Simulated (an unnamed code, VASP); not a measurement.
# Si2As2O in VASP and in the unnamed code

```
Si As O
1.0
    -2.57650    2.57650    3.24173
     2.57650   -2.57650    3.24173
     2.57650    2.57650   -3.24173
Si As O
2 2 1
Direct
  0.25000 0.75000 0.50000
  0.75000 0.25000 0.50000
  0.29327 0.29327 0.00000
  0.70673 0.70673 0.00000
  0.00000 0.00000 0.00000
```

Change from the starting cell: species swapped into the PrAs2Pd2 type (I4/mmm, No. 139).

Alike in both runs: task relaxation of cell and atoms; functional PBE; k mesh 10 × 10 × 10; occupations gaussian, width 0.1 eV; no spin polarisation.

```csv
,VASP,unnamed code
version,VASP 6.6.1,unnamed code
potentials or method,"VASP PAW PBE potentials, release 64 (Si, As, O)","scalar-relativistic, plane waves, PAW"
plane-wave cutoff (eV),600,420
valence electrons in the cell,24,44
```

The unnamed code gave:

| Property | Result |
| --- | --- |
| gap on the k mesh at the Fermi level, each at its own relaxed structure (eV) | none |
| relaxed volume (Å³/atom) | 17.23 |
| relaxed length of the cell vector where the two differ most in proportion (Å) | 4.881 |

What did VASP give for the same quantities?

gap on the k mesh at the Fermi level, each at its own relaxed structure (eV): none; relaxed volume (Å³/atom): 17.24; relaxed length of the cell vector where the two differ most in proportion (Å): 4.883.

A gap of «none» marks a metal or a gap that the smearing closes. VASP's potentials hold 24 valence electrons a cell and the unnamed code's 44, so a difference there can come from the potentials and not from the codes.

Cost of the runs:

|  | VASP | unnamed code |
| --- | --- | --- |
| wall time | not given | 154 s |
| run on | 1 core | 1 thread |
| processor | Intel Xeon 6975P-C (Granite Rapids) | Intel Xeon at 2.5 GHz (Skylake/Cascade Lake) |
| launch command | `mpirun -np 1 vasp_std > vasp.out` | `dft run input.yaml --threads 1 --pin off --max-ram 2560MiB --backend cpu --events-out ev --progress --plain --runs-dir out` |

Each time is that of a single run on a shared host, so it is rough. The unnamed code's time covers its whole relaxation, of 6 steps. The unnamed code was a development build.
